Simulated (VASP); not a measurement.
Crystal: Ba3Sr.

```
Ba Sr
1.0
     0.00000    5.01282    5.01282
     5.01282    0.00000    5.01282
     5.01282    5.01282    0.00000
Ba Sr
3 1
Direct
  0.25000 0.25000 0.25000
  0.75000 0.75000 0.75000
  0.50000 0.50000 0.50000
  0.00000 0.00000 0.00000
```

```yaml
Program: VASP 6.6.1
Task: relaxation of volume and atoms at fixed shape
Functional: PBEsol
Potentials_or_basis: VASP PAW PBE potentials, release 64 (Ba_sv, Sr_sv)
Cutoff: 600 eV
k_mesh: 4 × 4 × 4
Occupations: fermi-dirac, width 0.1 eV
Spin: no spin polarisation
```

At the start: pressure -0.8 GPa; volume 62.98 Å³/atom.

Question: Where does the relaxation end?

Answer: Over 3 steps the energy falls by 15.8 meV/atom and the volume is 57.56 Å³/atom (-8.6 %); space group Fm-3m (No. 225, to 0.1 Å) before and after.

Step by step:
```
step  energy change (eV)  largest force (eV/Å)  pressure (GPa)  volume (Å³)
   1              0.0000                0.0000           -0.84       251.93
   2             -0.0483                0.0000           -0.44       240.02
   3             -0.0634                0.0000           -0.04       230.23
```

Final structure:
```
CELL_PARAMETERS angstrom
0.00000 4.86458 4.86458
4.86458 0.00000 4.86458
4.86458 4.86458 0.00000
ATOMIC_POSITIONS crystal
Ba 0.25000 0.25000 0.25000
Ba 0.75000 0.75000 0.75000
Ba 0.50000 0.50000 0.50000
Sr 0.00000 0.00000 0.00000
```

Caveat: the PAW data sets were made with another functional, which shifts forces and pressure a little.

Run time: the PBEsol cell relaxation behind this (4 atoms in its input) took 6.5 min of wall time on one MPI rank of Intel Xeon 8481C. The command was `mpirun -np 1 vasp_std > vasp.out`. The host was shared with other jobs.
